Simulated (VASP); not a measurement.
# Li2ScS2 (P-3m1) in VASP: a series of runs

The runs below take Li2ScS2 through single point, with PBE.

Program: VASP 6.6.1. These are calculated values, not measurements. Logs are shortened: lines on timing, memory, paths and dates and some standing lists are left out, and cuts for length are marked.

## Step 1: The cell of the first run

The structure is trigonal, space group P-3m1 (No. 164). Conventional cell: a = 3.826 Å, b = 3.826 Å, c = 6.393 Å, α = 90.00°, β = 90.00°, γ = 120.00°. Within 3.1 Å of Li (site symmetry 3m) lie 4 S at 2.36 to 2.51 Å and 3 Li at 2.78 Å. Within 3.5 Å of Sc (site symmetry -3m) lie 6 S at 2.69 Å and 6 Li at 3.23 Å. S (site symmetry 3m) has 4 Li at 2.36 to 2.51 Å and 3 Sc at 2.69 Å within 3.1 Å.

The cell was generated, and may not be a known phase.

## Step 2: Single point, PBE

Input file INCAR:

```
SYSTEM = Li2ScS2
PREC = Accurate
ENCUT = 750
EDIFF = 1E-6
ISMEAR = 0
SIGMA = 0.2
LREAL = .False.
LASPH = .True.
NELM = 120
ALGO = Normal
ISIF = 2
LWAVE = .False.
LCHARG = .False.
GGA = PE
NBANDS = 22
GGA_COMPAT = .False.
```

Input file KPOINTS:

```
regular mesh
0
Gamma
  5 5 3
  0 0 0
```

Input file POSCAR:

```
Li2ScS2
1.0
    3.8264819460      0.0000000027      0.0000000000
   -1.9132409753      3.3138305711      0.0000000000
    0.0000000000      0.0000000000      6.3932881914
Li Sc S
2 1 2
Direct
    0.3333333333      0.6666666667      0.1316545052
    0.6666666667      0.3333333333      0.8683454948
    0.0000000000      0.0000000000      0.5000000000
    0.3333333333      0.6666666667      0.7387366421
    0.6666666667      0.3333333333      0.2612633579
```

Potentials or basis: VASP PAW PBE potentials, release 64 (Li_sv, Sc_sv, S).

Started as:

```console
$ cat potpaw_PBE.64/Li_sv/POTCAR potpaw_PBE.64/Sc_sv/POTCAR potpaw_PBE.64/S/POTCAR > POTCAR
$ mpirun -np 1 vasp_std > vasp.out
```

OUTCAR:

```text
SYSTEM = Li2ScS2
   PREC = Accurate
   ENCUT = 750
   EDIFF = 1E-6
   ISMEAR = 0
   LREAL = .False.
   LASPH = .True.
   NELM = 120
   ISIF = 2
   GGA = PE

 ion  position               nearest neighbor table
   1  0.333  0.667  0.132-   5 2.36   5 2.36   5 2.36   4 2.51
   2  0.667  0.333  0.868-   4 2.36   4 2.36   4 2.36   5 2.51
   3  0.000  0.000  0.500-   4 2.69   5 2.69   5 2.69   4 2.69   5 2.69   4 2.69
   4  0.333  0.667  0.739-   2 2.36   2 2.36   2 2.36   1 2.51   3 2.69   3 2.69   3 2.69
   5  0.667  0.333  0.261-   1 2.36   1 2.36   1 2.36   2 2.51   3 2.69   3 2.69   3 2.69

  LATTYP: Found a hexagonal cell.
 ALAT       =     3.8264819460
 C/A-ratio  =     1.6708005634

  Lattice vectors:

 A1 = (   3.8264819460,   0.0000000027,   0.0000000000)
 A2 = (  -1.9132409753,   3.3138305711,   0.0000000000)
 A3 = (   0.0000000000,   0.0000000000,   6.3932881914)

Analysis of symmetry for initial positions (statically):
=====================================================================
 Subroutine PRICEL returns:
 Original cell was already a primitive cell.

 Routine SETGRP: Setting up the symmetry group for a
 hexagonal supercell.

 Subroutine GETGRP returns: Found 12 space group operations
 (whereof 12 operations were pure point group operations)
 out of a pool of 24 trial point group operations.

The static configuration has the point symmetry D_3d.

Analysis of symmetry for dynamics (positions and initial velocities):
=====================================================================
 Subroutine PRICEL returns:
 Original cell was already a primitive cell.

 Routine SETGRP: Setting up the symmetry group for a
 hexagonal supercell.

 Subroutine GETGRP returns: Found 12 space group operations
 (whereof 12 operations were pure point group operations)
 out of a pool of 24 trial point group operations.

The dynamic configuration has the point symmetry D_3d.

 Subroutine INISYM returns: Found 12 space group operations
 (whereof 12 operations are pure point group operations),
 and found     1 'primitive' translations

----------------------------------------------------------------------------------------

                                     Primitive cell

  volume of cell :      81.0689

  direct lattice vectors                    reciprocal lattice vectors
     3.826481946  0.000000003  0.000000000     0.261336657  0.150882789  0.000000000
    -1.913240975  3.313830571  0.000000000    -0.000000000  0.301765579  0.000000000
     0.000000000  0.000000000  6.393288191     0.000000000  0.000000000  0.156414035

  length of vectors
     3.826481946  3.826481946  6.393288191     0.301765579  0.301765579  0.156414035

  position of ions in fractional coordinates (direct lattice)
     0.333333333  0.666666667  0.131654505
     0.666666667  0.333333333  0.868345495
     0.000000000  0.000000000  0.500000000
     0.333333333  0.666666667  0.738736642
     0.666666667  0.333333333  0.261263358

  ion indices of the primitive-cell ions
   primitive index   ion index
                 1           1
                 2           2
                 3           3
                 4           4
                 5           5

----------------------------------------------------------------------------------------

 KPOINTS: regular mesh

Automatic generation of k-mesh.
 Grid dimensions read from file:
 generate k-points for:    5    5    3

 Generating k-lattice:

  Cartesian coordinates                     Fractional coordinates (reciprocal lattice)
     0.052267331  0.030176558  0.000000000     0.200000000 -0.000000000  0.000000000
    -0.000000000  0.060353116  0.000000000    -0.000000000  0.200000000  0.000000000
     0.000000000  0.000000000  0.052138012     0.000000000  0.000000000  0.333333333

  Length of vectors
     0.060353116  0.060353116  0.052138012

  Shift w.r.t. Gamma in fractional coordinates (k-lattice)
     0.000000000  0.000000000  0.000000000

 Subroutine IBZKPT returns following result:
 ===========================================

 Found     12 irreducible k-points:

 Following reciprocal coordinates:
            Coordinates               Weight
  0.000000  0.000000  0.000000      1.000000
  0.200000  0.000000  0.000000      6.000000
  0.400000  0.000000  0.000000      6.000000
  0.200000  0.200000  0.000000      6.000000
  0.400000  0.200000  0.000000      6.000000
  0.000000  0.000000  0.333333      2.000000
  0.200000  0.000000  0.333333      6.000000
  0.000000  0.200000  0.333333      6.000000
  0.400000  0.000000  0.333333      6.000000
  0.000000  0.400000  0.333333      6.000000
  0.200000  0.200000  0.333333     12.000000
  0.400000  0.200000  0.333333     12.000000
   k-points           NKPTS =     12   k-points in BZ     NKDIM =     12   number of bands    NBANDS=     22
   number of dos      NEDOS =    301   number of ions     NIONS =      5
   total plane-waves  NPLWV =  77760
   dimension x,y,z NGX =    36 NGY =   36 NGZ =   60
   dimension x,y,z NGXF=    72 NGYF=   72 NGZF=  120
   ions per type =               2   1   2
   NGX,Y,Z   is equivalent  to a cutoff of  15.64, 15.64, 15.60 a.u.
   NGXF,Y,Z  is equivalent  to a cutoff of  31.28, 31.28, 31.20 a.u.
 SYSTEM =  Li2ScS2
   PREC   = accura    normal or accurate (medium, high low for compatibility)
   ISTART =      0    job   : 0-new  1-cont  2-samecut
   ICHARG =      2    charge: 1-file 2-atom 10-const
   ISPIN  =      1    spin polarized calculation?
   LNONCOLLINEAR =      F non collinear calculations
   LSORBIT =      F    spin-orbit coupling
   LASPH  =      T    aspherical Exc in radial PAW
   ENCUT  =  750.0 eV  55.12 Ry    7.42 a.u.   8.54  8.54 14.28*2*pi/ulx,y,z
   NELM   =    120;   NELMIN=  2; NELMDL= -5     # of ELM steps
   EDIFF  = 0.1E-05   stopping-criterion for ELM
   LREAL  =      F    real-space projection
   EDIFFG = 0.1E-04   stopping-criterion for IOM
   NSW    =      0    number of steps for IOM
   IBRION =     -1    ionic relax: 0-MD 1-quasi-New 2-CG
   NFREE  =      0    steps in history (QN), initial steepest desc. (CG)
   ISIF   =      2    stress and relaxation
   ISYM   =      2    0-nonsym 1-usesym 2-fastsym
   POTIM  = 0.5000    time-step for ionic-motion
   TEBEG  =    0.0;   TEEND  =   0.0 temperature during run
   PSTRESS=    0.0 pullay stress
   NELECT =      29.0000    total number of electrons
   NUPDOWN=      -1.0000    fix difference up-down
   EMIN   =  10.00;   EMAX   =-10.00  energy-range for DOS
   EFERMI =   0.00;   METHOD = LEGACY
   ISMEAR =     0;   SIGMA  =   0.20  broadening in eV -4-tet -1-fermi 0-gaus
   EFERMI_NEDOS =   21; number of points for ismear=-14 and -15
   IALGO  =     38    algorithm
   IMIX   =      4    mixing-type and parameters
     AMIX     =   0.40;   BMIX     =  1.00
     AMIX_MAG =   1.60;   BMIX_MAG =  1.00
  volume/ion in A,a.u.               =      16.21       109.42
  Fermi-wavevector in a.u.,A,eV,Ry     =   1.162134  2.196114 18.375411  1.350555
  Thomas-Fermi vector in A             =   2.298698
   LORBIT       =      0    0 simple, 1 ext, 2 COOP (PROOUT), +10 PAW based schemes
   GGA     = PE    functional components
   LHFCALC =     F    Hartree Fock is set to
   AEXX    =    0.0000 exact exchange contribution
   IVDW    =     0    specifies the selected vdW correction
   LEPSILON=     F    determine dielectric tensor
   LRPA    =     F    only Hartree local field effects (RPA)
 non-spin polarized calculation
 Gauss-broadening in eV      SIGMA  =   0.20
  energy-cutoff  :      750.00
  volume of cell :       81.07
 maximum number of plane-waves:      3827
 NGX is ok and might be reduce to    36

 number of electron      29.0000005 magnetization

 Free energy of the ion-electron system (eV)
  ---------------------------------------------------
  ext. energy  EPLUGINS =         0.00000000
  ---------------------------------------------------
  free energy    TOTEN  =       -25.71969187 eV

  energy without entropy =      -25.66862099  energy(sigma->0) =      -25.69415643

 E-fermi :   6.0164     XC(G=0):  -9.5686

 val. band max:        5.9606900361   @ k =   0.2000   0.0000   0.0000
 cond. band min:       6.0747041806   @ k =   0.4000   0.2000   0.3333
 fundamental gap:      0.1140141445
 Fermi energy:         6.0164408311

 k-point     1 :       0.0000    0.0000    0.0000
  band No.  band energies     occupation
      1     -44.6368      2.00000
      2     -41.2267      2.00000
      3     -41.1985      2.00000
      4     -23.2920      2.00000
      5     -23.2642      2.00000
      6     -23.2642      2.00000
[... 14 lines left out ...]
     21       8.5541      0.00000
     22      10.5126      0.00000

 k-point     2 :       0.2000    0.0000    0.0000
  band No.  band energies     occupation
      1     -44.6348      2.00000
      2     -41.2239      2.00000
      3     -41.2004      2.00000
      4     -23.2926      2.00000
      5     -23.2856      2.00000
      6     -23.2704      2.00000
[... 14 lines left out ...]
     21       9.5341      0.00000
     22      10.9518      0.00000

 k-point     3 :       0.4000    0.0000    0.0000
  band No.  band energies     occupation
      1     -44.6316      2.00000
      2     -41.2177      2.00000
      3     -41.2052      2.00000
      4     -23.3379      2.00000
      5     -23.2806      2.00000
      6     -23.2756      2.00000
[... 14 lines left out ...]
     21       9.6329      0.00000
     22      10.2140      0.00000

 k-point     4 :       0.2000    0.2000    0.0000
  band No.  band energies     occupation
      1     -44.6322      2.00000
      2     -41.2192      2.00000
      3     -41.2040      2.00000
      4     -23.3216      2.00000
      5     -23.2866      2.00000
      6     -23.2773      2.00000
[... 14 lines left out ...]
     21      10.1556      0.00000
     22      10.8409      0.00000

 k-point     5 :       0.4000    0.2000    0.0000
  band No.  band energies     occupation
      1     -44.6306      2.00000
      2     -41.2142      2.00000
      3     -41.2084      2.00000
      4     -23.3354      2.00000
      5     -23.3001      2.00000
      6     -23.2726      2.00000
[... 14 lines left out ...]
     21      10.5768      0.00000
     22      11.0190      0.00000

 k-point     6 :       0.0000    0.0000    0.3333
  band No.  band energies     occupation
      1     -44.6368      2.00000
      2     -41.2267      2.00000
      3     -41.1984      2.00000
      4     -23.2920      2.00000
      5     -23.2642      2.00000
      6     -23.2642      2.00000
[... 14 lines left out ...]
     21       8.6013      0.00000
     22      10.4629      0.00000

 k-point     7 :       0.2000    0.0000    0.3333
  band No.  band energies     occupation
      1     -44.6348      2.00000
      2     -41.2239      2.00000
      3     -41.2004      2.00000
      4     -23.2926      2.00000
      5     -23.2856      2.00000
      6     -23.2704      2.00000
[... 14 lines left out ...]
     21       9.4785      0.00000
     22      10.4413      0.00000

 k-point     8 :       0.0000    0.2000    0.3333
  band No.  band energies     occupation
      1     -44.6348      2.00000
      2     -41.2239      2.00000
      3     -41.2004      2.00000
      4     -23.2926      2.00000
      5     -23.2856      2.00000
      6     -23.2704      2.00000
[... 14 lines left out ...]
     21       9.2243      0.00000
     22      10.0369      0.00000

 k-point     9 :       0.4000    0.0000    0.3333
  band No.  band energies     occupation
      1     -44.6316      2.00000
      2     -41.2177      2.00000
      3     -41.2052      2.00000
      4     -23.3379      2.00000
      5     -23.2806      2.00000
      6     -23.2757      2.00000
[... 14 lines left out ...]
     21       9.8561      0.00000
     22      10.5099      0.00000

 k-point    10 :       0.0000    0.4000    0.3333
  band No.  band energies     occupation
      1     -44.6316      2.00000
      2     -41.2177      2.00000
      3     -41.2052      2.00000
      4     -23.3379      2.00000
      5     -23.2806      2.00000
      6     -23.2757      2.00000
[... 14 lines left out ...]
     21       9.4348      0.00000
     22      11.2890      0.00000

 k-point    11 :       0.2000    0.2000    0.3333
  band No.  band energies     occupation
      1     -44.6322      2.00000
      2     -41.2192      2.00000
      3     -41.2040      2.00000
      4     -23.3216      2.00000
      5     -23.2866      2.00000
      6     -23.2773      2.00000
[... 14 lines left out ...]
     21       9.7039      0.00000
     22      10.8452      0.00000

 k-point    12 :       0.4000    0.2000    0.3333
  band No.  band energies     occupation
      1     -44.6306      2.00000
      2     -41.2142      2.00000
      3     -41.2084      2.00000
      4     -23.3354      2.00000
      5     -23.3001      2.00000
      6     -23.2726      2.00000
[... 14 lines left out ...]
     21      10.0681      0.00000
     22      10.1028      0.00000

------------------------ aborting loop because EDIFF is reached ----------------------------------------

  FORCE on cell =-STRESS in cart. coord.  units (eV):
  Direction    XX          YY          ZZ          XY          YZ          ZX
  --------------------------------------------------------------------------------------
  -------------------------------------------------------------------------------------
  Total       -0.0873730     -0.0873730      0.1250891     -0.0000000      0.0000000      0.0000000
  in kB       -1.7267667     -1.7267667      2.4721566     -0.0000000      0.0000000      0.0000000
  external PRESSURE =      -0.3271256 kB  Pullay stress =       0.0000000 kB

 VOLUME and BASIS-vectors are now :
 -----------------------------------------------------------------------------
  energy-cutoff  :      750.00
  volume of cell :       81.07
      direct lattice vectors                 reciprocal lattice vectors
     3.826481946  0.000000003  0.000000000     0.261336657  0.150882789  0.000000000
    -1.913240975  3.313830571  0.000000000    -0.000000000  0.301765579  0.000000000
     0.000000000  0.000000000  6.393288191     0.000000000  0.000000000  0.156414035

 POSITION                                       TOTAL-FORCE (eV/Angst)
 -----------------------------------------------------------------------------------
     -0.00000      2.20922      0.84171         0.000000     -0.000000      0.025150
      1.91324      1.10461      5.55158        -0.000000      0.000000     -0.025150
      0.00000      0.00000      3.19664         0.000000      0.000000     -0.000000
     -0.00000      2.20922      4.72296        -0.000000     -0.000000     -0.010305
      1.91324      1.10461      1.67033         0.000000      0.000000      0.010305
 -----------------------------------------------------------------------------------
    total drift:                               -0.000000     -0.000000      0.000000

  FREE ENERGIE OF THE ION-ELECTRON SYSTEM (eV)
  ---------------------------------------------------
  free  energy   TOTEN  =       -25.7196918704 eV

  energy  without entropy=      -25.6686209885  energy(sigma->0) =      -25.69415643
```

It took 57 s on 1 thread of Intel Xeon (Emerald Rapids), shared host; peak memory 0.27 GiB.

What came out:

```
Free energy            : -25.7197 eV
Pressure               : 0.0 GPa
Largest force          : 0.025 eV/Å
Band gap on the k mesh : zero (an odd number of electrons rules out a gap without spin polarisation)
```

Forces in eV/Å, atoms in the order of the input:
```
Li   0.000  0.000  0.025
Li   0.000  0.000 -0.025
Sc   0.000  0.000  0.000
S    0.000  0.000 -0.010
S    0.000  0.000  0.010
```

Stress tensor (GPa, compression positive):
```
-0.17  0.00  0.00
 0.00 -0.17  0.00
 0.00  0.00  0.25
```

Levels at points of the mesh, in eV from the Fermi level:
| k point | band 10 | band 11 | band 12 | band 13 | band 14 | band 15 | band 16 | band 17 | band 18 | band 19 |
| --- | --- | --- | --- | --- | --- | --- | --- | --- | --- | --- |
| (0.00, 0.00, 0.00) | -4.39 | -4.39 | -3.24 | -3.18 | -3.18 | 0.23 | 0.32 | 0.32 | 1.44 | 1.44 |

Caveat: the k points lie up to 0.38 Å⁻¹ apart, too coarse for converged energies and pressures of a metal.

## Step 3: Single point, PBE

This run uses another cell than the first one, of 16.13 Å³/atom.

Input file INCAR:

```
SYSTEM = Li2ScS2
PREC = Accurate
ENCUT = 750
EDIFF = 1E-6
ISMEAR = 0
SIGMA = 0.2
LREAL = .FALSE.
LASPH = .TRUE.
NELM = 120
ALGO = Normal
ISIF = 2
LWAVE = .FALSE.
LCHARG = .FALSE.
GGA = PE
NBANDS = 22
GGA_COMPAT = .FALSE.
```

Input file KPOINTS:

```
regular mesh
0
G
  4 4 3
  0 0 0
```

Input file POSCAR:

```
Li2ScS2
1.0
    3.8236714556      0.0000000000      0.0000000000
   -1.9118357278      3.3113966162      0.0000000000
    0.0000000000      0.0000000000      6.3712109357
Li Sc S
2 1 2
Direct
    0.3333333333      0.6666666667      0.6351859512
    0.6666666667      0.3333333333      0.3648140488
    0.0000000000      0.0000000000      0.0000000000
    0.3333333333      0.6666666667      0.2380071926
    0.6666666667      0.3333333333      0.7619928074
```

Potentials or basis: VASP PAW PBE potentials, release 64 (Li_sv, Sc_sv, S).

Started as:

```console
$ cat potpaw_PBE.64/Li_sv/POTCAR potpaw_PBE.64/Sc_sv/POTCAR potpaw_PBE.64/S/POTCAR > POTCAR
$ mpirun -np 1 vasp_std > vasp.out
```

Run time: 48 s. Hardware: 1 thread of Intel Xeon 8481C, shared host; peak memory 0.26 GiB.

It converged, with:

| Item | Value |
| --- | --- |
| Free energy | -25.7908 eV |
| Pressure | 0.2 GPa |
| Largest force | 0.051 eV/Å |
| Band gap on the k mesh | zero (an odd number of electrons rules out a gap without spin polarisation) |

Forces in eV/Å, atoms in the order of the input:
```
Li   0.000  0.000 -0.051
Li   0.000  0.000  0.051
Sc   0.000  0.000  0.000
S    0.000  0.000  0.020
S    0.000  0.000 -0.020
```

Stress tensor (GPa, compression positive):
```
-0.08  0.00  0.00
 0.00 -0.08  0.00
 0.00  0.00  0.61
```

Levels at points of the mesh, in eV from the Fermi level:
| k point | band 11 | band 12 | band 13 | band 14 | band 15 | band 16 | band 17 | band 18 | band 19 | band 20 |
| --- | --- | --- | --- | --- | --- | --- | --- | --- | --- | --- |
| (0.00, 0.00, 0.00) | -4.28 | -3.06 | -3.04 | -3.04 | 0.38 | 0.44 | 0.44 | 1.60 | 1.60 | 1.69 |
| (0.50, 0.00, 0.00) | -4.75 | -4.72 | -4.39 | -4.30 | -0.52 | 1.61 | 1.75 | 2.26 | 2.42 | 3.17 |

Caveat: the k points lie up to 0.47 Å⁻¹ apart, too coarse for converged energies and pressures of a metal.

The gap in the log of VASP goes by the Fermi energy; the results here count the filled bands.